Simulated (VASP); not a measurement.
Crystal: MoS2.

```
Mo S
1.0
     3.16900    0.00000    0.00000
    -1.58450    2.74443    0.00000
     0.00000    0.00000   12.32400
Mo S
2 4
Direct
  0.66667 0.33333 0.75000
  0.33333 0.66667 0.25000
  0.66667 0.33333 0.37700
  0.33333 0.66667 0.87700
  0.66667 0.33333 0.12300
  0.33333 0.66667 0.62300
```

Base run:

```yaml
Program: VASP 6.6.1
Functional: HSE06
Potentials_or_basis: VASP PAW PBE potentials, release 64 (Mo_sv, S)
Cutoff: 520 eV
k_mesh: 6 × 6 × 2
Occupations: fermi-dirac, width 0.05 eV
Spin: no spin polarisation
```

Its results: band gap on the k mesh 1.46 eV (least direct gap 2.12 eV); pressure -3.1 GPa; largest force 0.621 eV/Å.

Problem. The run is repeated on the same cell with these changes: functional from HSE06 to PBE0; further incar settings from ALGO = Normal; EDIFF = 1e-07; NBANDS = 35 to ALGO = Normal; EDIFF = 1e-06; NBANDS = 35. What comes out?

Solution. Band gap on the k mesh 2.15 eV (least direct gap 2.81 eV); pressure -3.2 GPa; largest force 0.609 eV/Å.

Caveats: the cell stands under tension; the PAW data sets were made with another functional, which shifts forces and pressure a little; this functional lacks dispersion, which binds layers or chains, so the pressure and a relaxed spacing across them are unreliable.

A k mesh can miss the band edges.

Wall time of the runs with 6 atoms in the input: PBE0 single point, 18 min; HSE06 single point, 19 min. They ran on 4 MPI ranks of AMD EPYC 9R45 (Zen 5). Launch command: `mpirun -np 4 vasp_std > vasp.out`. The times give a sense of scale, and aren't a controlled comparison. The hosts were shared, so the times are rough.
